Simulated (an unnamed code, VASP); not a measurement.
N in VASP and in the unnamed code

```
N
1.0
     5.81510    0.00000    0.00000
     0.00000    5.81510    0.00000
     0.00000    0.00000    5.81510
N
8
Direct
  0.04586 0.45414 0.54586
  0.45414 0.54586 0.04586
  0.54586 0.04586 0.45414
  0.95414 0.95414 0.95414
  0.93610 0.56390 0.43610
  0.56390 0.43610 0.93610
  0.43610 0.93610 0.56390
  0.06390 0.06390 0.06390
```

Alike in both runs: task single point; functional PBE; k mesh 5 × 5 × 5; occupations gaussian, width 0.1 eV; no spin polarisation.

|  | VASP | unnamed code |
| --- | --- | --- |
| version | VASP 6.6.1 | unnamed code |
| potentials or method | VASP PAW PBE potentials, release 64 (N) | unnamed-code PAW |
| plane-wave cutoff (eV) | 520 | 420 |
| valence electrons in the cell | 40 | 40 |

```tsv
	VASP	unnamed code	unnamed code less VASP
gap on the k mesh at the Fermi level (eV)	7.43	7.47	+0.043
least direct gap on the mesh (eV)	7.44	7.49	+0.043
pressure (GPa)	1.4	-0.4	-1.77
rms of the force components (eV/Å)	0.644	0.312	-0.3313
```

Atom by atom the forces differ by 0.956 eV/Å (rms over components). One of these differences is far larger than is usual between the two programs; its cause wasn't traced. With one functional, cell and mesh, what is left measures potentials, basis and numerics.

Noted on VASP's run: the standard files for N, O and F lose accuracy on very short bonds. Noted on the unnamed code's run: odd divisions of the mesh miss points on the zone boundary, where band edges often lie, so the gap on the mesh can be too wide.

Cost of the runs:

- unnamed code: 1.8 s of wall time on 4 threads of an Intel Xeon Platinum 8488C (Sapphire Rapids), started by `dft run input.yaml --threads 4 --pin off --max-ram 11264MiB --backend cpu --events-out ev --progress --plain --runs-dir out`.

Each run was timed once on a host shared with other jobs, which can slow it. A run may also have computed things that aren't shown. The unnamed code was a development build.
